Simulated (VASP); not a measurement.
Set up this calculation in VASP 6.6.1, as the native input.

* Task: single point
* Functional: LDA
* Potentials or basis: VASP PAW LDA potentials, release 64 (Ca_sv)
* Cutoff: 500 eV
* k mesh: 12 × 12 × 12
* Occupations: fermi-dirac, width 0.05 eV
* Spin: no spin polarisation
* Dipole correction: no
* Further INCAR settings: ALGO = Normal; EDIFF = 1e-06; NBANDS = 17

The structure of Ca lies in POSCAR:

```
Ca
1.0
    0.0000000000      2.5694086257      2.5694086257
    2.5694086257      0.0000000000      2.5694086257
    2.5694086257      2.5694086257      0.0000000000
Ca
2
Direct
   -0.1250000000     -0.1250000000     -0.1250000000
    0.1250000000      0.1250000000      0.1250000000
```

This isn't the form of Ca at room conditions, which is fcc.

One way to write it, as run:

INCAR

```
SYSTEM = Ca
PREC = Accurate
ENCUT = 500
EDIFF = 1E-6
ISMEAR = -1
SIGMA = 0.05
LREAL = .False.
LASPH = .True.
NELM = 120
ALGO = Normal
ISIF = 2
LWAVE = .False.
LCHARG = .False.
NBANDS = 17
GGA_COMPAT = .False.
```

KPOINTS

```
regular mesh
0
Gamma
  12 12 12
  0 0 0
```

Potentials or basis: VASP PAW LDA potentials, release 64 (Ca_sv).

Run with:

```sh
$ cat potpaw_LDA.64/Ca_sv/POTCAR > POTCAR
$ mpirun -np 1 vasp_std > vasp.out
```

Results of the run:

The pressure is 37.9 GPa and the band gap on the k mesh is zero (bands 10 and 11 overlap by 0.55 eV).

Caveat: the cell stands under pressure.

Wall time 46 s on 1 thread of Intel Xeon 8481C, on a shared host, peak memory 0.16 GiB.
